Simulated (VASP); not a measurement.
## InO5: relaxation of cell and atoms with PBE

InO5:

```
CELL_PARAMETERS angstrom
0.00000 3.07879 3.07879
3.07879 0.00000 3.07879
3.07879 3.07879 0.00000
ATOMIC_POSITIONS crystal
In 0.00000 0.00000 0.00000
O 0.37530 0.87410 0.37530
O 0.37530 0.37530 0.87410
O 0.37530 0.37530 0.37530
O 0.87410 0.37530 0.37530
O 0.75000 0.75000 0.75000
```

The cell was generated, and may not be a known phase.

```json
{
  "Program": "VASP 6.6.1",
  "Task": "relaxation of cell and atoms",
  "Functional": "PBE",
  "Potentials or basis": "VASP PAW PBE potentials, release 64 (In_d, O)",
  "Cutoff": "600 eV",
  "k mesh": "10 × 10 × 10",
  "Occupations": "gaussian, width 0.1 eV",
  "Spin": "collinear spin, ferromagnetic start",
  "Starting moments": "[0.0, 0.65, 0.65, 0.65, 0.65, 0.65] μB",
  "Dipole correction": "no",
  "Further INCAR settings": "ALGO = Normal; EDIFF = 1e-07; IBRION = 2; EDIFFG = -0.01; NSW = 100; ISIF = 3"
}
```

```yaml
Relaxed_volume: 9.69 Å³/atom
Relaxed_cell: a = 4.348 Å, b = 4.348 Å, c = 4.348 Å, α = 60.00°, β = 60.00°, γ = 60.00°
Space_group_after_relaxing_to_0.1_Å: F-43m (No. 216)
Energy_gained_by_relaxing: 0.1 meV/atom
Ionic_steps: 4
Pressure_after_relaxing: 0.0 GPa
Largest_force_after_relaxing: 0.005 eV/Å
Net_moment: 2.93 μB per cell
Site_moments: In -0.09; O +0.40, +1.04 (each value once) μB
Valence_electrons_inside_the_program's_atomic_spheres: In 10.89; O 4.69, 4.72 (each value once)
```

Forces on the atoms (eV/Å):
```
In   0.000  0.000  0.000
O   -0.003  0.003 -0.003
O   -0.003 -0.003  0.003
O    0.003  0.003  0.003
O    0.003 -0.003 -0.003
O    0.000  0.000  0.000
```

The path:
| step | energy change (eV) | largest force (eV/Å) | pressure (GPa) | volume (Å³) |
| --- | --- | --- | --- | --- |
| 1 | 0.0000 | 0.0445 | -0.47 | 58.37 |
| 2 | -0.0006 | 0.0216 | 0.04 | 58.13 |
| 3 | -0.0006 | 0.0184 | 0.11 | 58.09 |
| 4 | -0.0007 | 0.0048 | 0.03 | 58.13 |

Final structure:
```cif
data_structure
_symmetry_space_group_name_H-M 'P 1'
_symmetry_Int_Tables_number 1
_cell_length_a 4.3480
_cell_length_b 4.3480
_cell_length_c 4.3480
_cell_angle_alpha 60.000
_cell_angle_beta 60.000
_cell_angle_gamma 60.000
_cell_volume 58.13
loop_
_atom_site_label
_atom_site_type_symbol
_atom_site_fract_x
_atom_site_fract_y
_atom_site_fract_z
_atom_site_occupancy
In1 In 0.00000 0.00000 0.00000 1
O1 O 0.37563 0.87310 0.37563 1
O2 O 0.37563 0.37563 0.87310 1
O3 O 0.37563 0.37563 0.37563 1
O4 O 0.87310 0.37563 0.37563 1
O5 O 0.75000 0.75000 0.75000 1
```

Levels at points of the mesh, in eV from the Fermi level:
Spin up:
| k point | band 19 | band 20 | band 21 | band 22 | band 23 | band 24 | band 25 | band 26 | band 27 |
| --- | --- | --- | --- | --- | --- | --- | --- | --- | --- |
| (0.00, 0.00, 0.00) | -2.50 | -0.24 | -0.24 | -0.24 | -0.15 | 1.00 | 1.00 | 1.00 | 8.38 |
| (0.50, 0.00, 0.00) | -2.39 | -2.05 | -1.28 | -1.28 | -0.22 | 0.90 | 0.90 | 2.14 | 8.01 |
| (0.50, 0.50, 0.00) | -2.19 | -2.16 | -1.65 | -1.33 | -1.33 | 0.67 | 0.67 | 2.76 | 8.38 |
Spin down:
| k point | band 16 | band 17 | band 18 | band 19 | band 20 | band 21 | band 22 | band 23 | band 24 | band 25 |
| --- | --- | --- | --- | --- | --- | --- | --- | --- | --- | --- |
| (0.00, 0.00, 0.00) | -2.92 | -0.85 | -0.85 | -0.85 | -0.14 | 0.87 | 0.87 | 0.87 | 1.43 | 1.43 |
| (0.50, 0.00, 0.00) | -2.27 | -1.78 | -1.54 | -1.54 | -0.90 | 0.35 | 0.35 | 0.90 | 1.45 | 1.45 |
| (0.50, 0.50, 0.00) | -2.14 | -1.49 | -1.49 | -1.34 | -1.20 | -0.01 | 0.38 | 0.38 | 1.29 | 1.29 |

Wall time 4.6 min on 1 thread of Intel(R) Xeon(R) 6975P-C (Granite Rapids), with other jobs on the host, peak memory 0.33 GiB.

Caveat: spin-orbit coupling is left out, which moves the levels of the heavy elements.
